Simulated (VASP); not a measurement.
Here is a VASP 6.6.1 calculation.

Contents of POSCAR:

```
Sb
1.0
    3.0616480551      0.0000000000      0.0000000000
    0.0000000000      3.0616480551      0.0000000000
    0.0000000000      0.0000000000      3.0616480551
Sb
1
Direct
    0.0000000000      0.0000000000      0.0000000000
```

Contents of INCAR.step1:

```
SYSTEM = Sb
PREC     = Accurate       ! precision mode
ENCUT    = 550            ! plane-wave cutoff, eV
ISMEAR   = 0              ! smearing method
SIGMA    = 0.1            ! smearing width, eV
LREAL    = .False.        ! projectors in reciprocal space
LASPH    = .True.         ! aspherical terms in the spheres
NELM     = 120            ! most SCF steps
NBANDS   = 8              ! bands
GGA      = PE             ! functional
ALGO     = Normal         ! electronic algorithm
EDIFF    = 1E-5           ! SCF threshold, eV
LWAVE    = .True.         ! write WAVECAR
LCHARG   = .False.        ! write CHGCAR
GGA_COMPAT= .False.
```

INCAR.step2

```
SYSTEM = Sb
PREC     = Accurate       ! precision mode
ENCUT    = 550            ! plane-wave cutoff, eV
EDIFF    = 1E-6           ! SCF threshold, eV
ISMEAR   = 0              ! smearing method
SIGMA    = 0.1            ! smearing width, eV
LREAL    = .False.        ! projectors in reciprocal space
LASPH    = .True.         ! aspherical terms in the spheres
NELM     = 120            ! most SCF steps
ALGO     = Normal         ! electronic algorithm
ISIF     = 2              ! what is computed and relaxed
LWAVE    = .False.        ! write WAVECAR
LCHARG   = .True.         ! write CHGCAR
METAGGA  = R2SCAN         ! meta-GGA
LMIXTAU  = .True.       
LELF     = .True.         ! ELF
LVHAR    = .True.       
NBANDS   = 8              ! bands
ISTART   = 1            
GGA_COMPAT= .False.
```

File KPOINTS:

```
Automatic mesh
0
Gamma
  14 14 14
  0 0 0
```

Potentials or basis: VASP PAW PBE potentials, release 64 (Sb).

Run with:

```sh
$ cat potpaw_PBE.64/Sb/POTCAR > POTCAR
$ cp INCAR.step1 INCAR
$ mpirun -np 1 vasp_std > vasp.out
$ cp INCAR.step2 INCAR
$ mpirun -np 1 vasp_std > vasp.out
```

Problem. Estimate the band gap on the k mesh.

Solution. Zero (an odd number of electrons rules out a gap without spin polarisation).

Problem. What does it give for the pressure?

Solution. 1.6 GPa.

Caveat: the PAW data sets were made with another functional, which shifts forces and pressure a little; spin-orbit coupling is left out, which moves the levels of the heavy elements; an odd number of electrons without spin polarisation forces a metal; a magnetic or distorted state may lie lower.

The r2SCAN single point behind this took 45 s (wall time) on one MPI rank of Intel Xeon 8481C. The host was shared, so the time is rough.
